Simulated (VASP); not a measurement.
Al2O3: single point with PBE

Al2O3:

```
Al O
1.0
     2.40435    1.44284    4.39183
    -2.40435    1.44284    4.39183
     0.00000   -2.72163    4.33978
Al O
4 6
Cartesian
  0.0000 0.1398 11.1831
  0.0000 0.1063 8.5021
  0.0000 0.0243 1.9403
  0.0000 0.0578 4.6214
  -0.9320 -1.3198 5.4508
  1.6682 -0.0447 5.4667
  -0.7362 1.5696 5.4869
  0.9320 1.4838 7.6727
  -1.6682 0.2088 7.6568
  0.7362 -1.4056 7.6366
```

This cell differs from its parent crystal: strain +0.0250 x Voigt [0, 0, 0, 1, 0, 0].

```
Program                : VASP 6.6.1
Task                   : single point
Functional             : PBE
Potentials or basis    : VASP PAW PBE potentials, release 64 (Al, O)
Cutoff                 : 600 eV
k mesh                 : 6 × 6 × 6
Occupations            : gaussian, width 0.05 eV
Spin                   : no spin polarisation
Dipole correction      : no
Further INCAR settings : ALGO = Normal; EDIFF = 1e-06; NBANDS = 35
```

The pressure is -0.3 GPa. The largest force is 0.149 eV/Å and the band gap on the k mesh is 5.84 eV.

Forces on the atoms (eV/Å):
```
Al  -0.033  0.145  0.004
Al  -0.033 -0.145 -0.004
Al   0.033 -0.145 -0.004
Al   0.033  0.145  0.004
O   -0.056  0.000  0.000
O    0.044  0.055  0.050
O    0.044 -0.055 -0.050
O    0.056  0.000  0.000
O   -0.044 -0.055 -0.050
O   -0.044  0.055  0.050
```

Stress tensor (GPa, compression positive):
```
-0.55  0.00  0.00
 0.00 -0.05 -3.62
 0.00 -3.62 -0.27
```

Levels at points of the mesh, in eV from the valence-band top:
| k point | band 20 | band 21 | band 22 | band 23 | band 24 | band 25 | band 26 | band 27 | band 28 | band 29 |
| --- | --- | --- | --- | --- | --- | --- | --- | --- | --- | --- |
| (0.00, 0.00, 0.00) | -0.55 | -0.38 | -0.05 | -0.04 | 0.00 | 5.84 | 8.90 | 10.35 | 11.05 | 11.43 |
| (0.50, 0.00, 0.00) | -1.25 | -0.95 | -0.81 | -0.24 | -0.21 | 9.09 | 9.18 | 9.30 | 9.39 | 11.57 |
| (0.50, 0.50, 0.00) | -1.25 | -1.01 | -0.89 | -0.63 | -0.19 | 9.44 | 9.50 | 9.63 | 10.11 | 10.89 |
| (0.00, 0.00, 0.50) | -1.31 | -0.83 | -0.83 | -0.30 | -0.30 | 9.09 | 9.09 | 9.33 | 9.33 | 11.53 |
| (0.50, 0.00, 0.50) | -1.24 | -0.96 | -0.87 | -0.73 | -0.26 | 9.29 | 9.46 | 9.60 | 10.12 | 10.89 |
| (0.50, 0.50, 0.50) | -1.89 | -0.41 | -0.41 | -0.31 | -0.31 | 8.34 | 8.34 | 10.84 | 10.84 | 12.07 |

Run time: 8.1 min on 1 thread of Oxide Virtual Turin-like Processor, with other jobs on the host, peak memory 0.33 GiB.

Caveat: the cell differs from its parent crystal (strain +0.0250 x Voigt [0, 0, 0, 1, 0, 0]).
